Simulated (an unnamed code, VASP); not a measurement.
**Two plane-wave programs on NiCl**

INCAR

```
SYSTEM = NiCl
PREC = Accurate ; ENCUT = 600
EDIFF = 1E-6 ; ISMEAR = 0
SIGMA = 0.1 ; LREAL = .FALSE.
LASPH = .TRUE. ; NELM = 150
ALGO = Normal ; ISIF = 3
LWAVE = .FALSE. ; LCHARG = .FALSE.
ISPIN = 2 ; MAGMOM = 0.19 0.19 0.02 0.02
LORBIT = 11 ; LMAXMIX = 4
GGA = PE ; IBRION = 2
NSW = 90 ; EDIFFG = -0.04
```

The input KPOINTS:

```
Automatic mesh
0
G
  6 6 2
  0 0 0
```

Contents of POSCAR:

```
NiCl
1.0
    3.4580348618      0.0000000000      0.0000000000
   -1.7290174310      2.9947460375      0.0000000000
    0.0000000000      0.0000000000      9.1991765715
Ni Cl
2 2
Direct
    0.3333333333      0.6666666667      0.2500000000
    0.6666666667      0.3333333333      0.7500000000
    0.3333333333      0.6666666667      0.7500000000
    0.6666666667      0.3333333333      0.2500000000
```

Input for the unnamed code:

```yaml
crystal:
  lattice:
    - [3.4580348618, 0.0, 0.0]
    - [-1.729017431, 2.9947460375, 0.0]
    - [0.0, 0.0, 9.1991765715]
  atoms:
    - { symbol: Ni, position: [0.3333333333, 0.6666666667, 0.25], spin: 0.19 }
    - { symbol: Ni, position: [0.6666666667, 0.3333333333, 0.75], spin: 0.19 }
    - { symbol: Cl, position: [0.3333333333, 0.6666666667, 0.75], spin: 0.02 }
    - { symbol: Cl, position: [0.6666666667, 0.3333333333, 0.25], spin: 0.02 }
basis:
  ecutwfc: 420
kpoints:
  mp_grid: { grid: [6, 6, 2] }
hamiltonian:
  xc: pbe
scf:
  occupations: { method: gaussian, width: 0.1 }
  lower_state_search: "off"
output:
  forces: true
  stress: true
  eigenvalues: true
  populations: true
magnetization:
  spin_polarized: true
relax:
  adjacent_minimum: "off"
  f_tol: 0.04
  max_steps: 70
  cell: { stress_tol: 0.4 }
```

Alike in both runs: task relaxation of cell and atoms; functional PBE; k mesh 6 × 6 × 2; occupations gaussian, width 0.1 eV; collinear spin.

|  | VASP | unnamed code |
| --- | --- | --- |
| version | VASP 6.6.1 | unnamed code |
| potentials or method | VASP PAW PBE potentials, release 64 (Ni, Cl), cutoff 600 eV | scalar-relativistic, plane waves, PAW |
| valence electrons in the cell | 34 | 50 |

The unnamed code gave:

* gap on the k mesh at the Fermi level, each at its own relaxed structure (eV): none
* net moment per atom (μB): 0.27
* size of the moment on the site where the two differ most (μB): 0.48
* relaxed volume (Å³/atom): 27.42
* relaxed length of the cell vector where the two differ most in proportion (Å): 9.013

Q: Estimate VASP's values.

A: gap on the k mesh at the Fermi level, each at its own relaxed structure (eV): none; net moment per atom (μB): 0.28; size of the moment on the site where the two differ most (μB): 0.50; relaxed volume (Å³/atom): 28.04; relaxed length of the cell vector where the two differ most in proportion (Å): 9.195.

Site moments also hang on the region over which each program counts them. A gap of «none» marks a metal or a gap that the smearing closes. VASP's potentials hold 34 valence electrons a cell and the unnamed code's 50, so a difference there can come from the potentials and not from the codes.

Noted on VASP's run: the volume moved by over 15 %.

Cost of the runs:

|  | unnamed code | VASP |
| --- | --- | --- |
| wall time | 28 s | not given |
| run on | 1 thread | 1 core |
| processor | Intel Xeon Platinum 8488C (Sapphire Rapids) | Intel Xeon 6975P-C (Granite Rapids) |
| launch command | `dft run input.yaml --threads 1 --pin off --max-ram 2560MiB --backend cpu --events-out ev --progress --plain --runs-dir out` | `mpirun -np 1 vasp_std > vasp.out` |

Each time is that of a single run on a host shared with other jobs, which can slow it. The unnamed code's time covers its whole relaxation, of 5 steps. The unnamed code was a development build. These times show the scale of the cost.
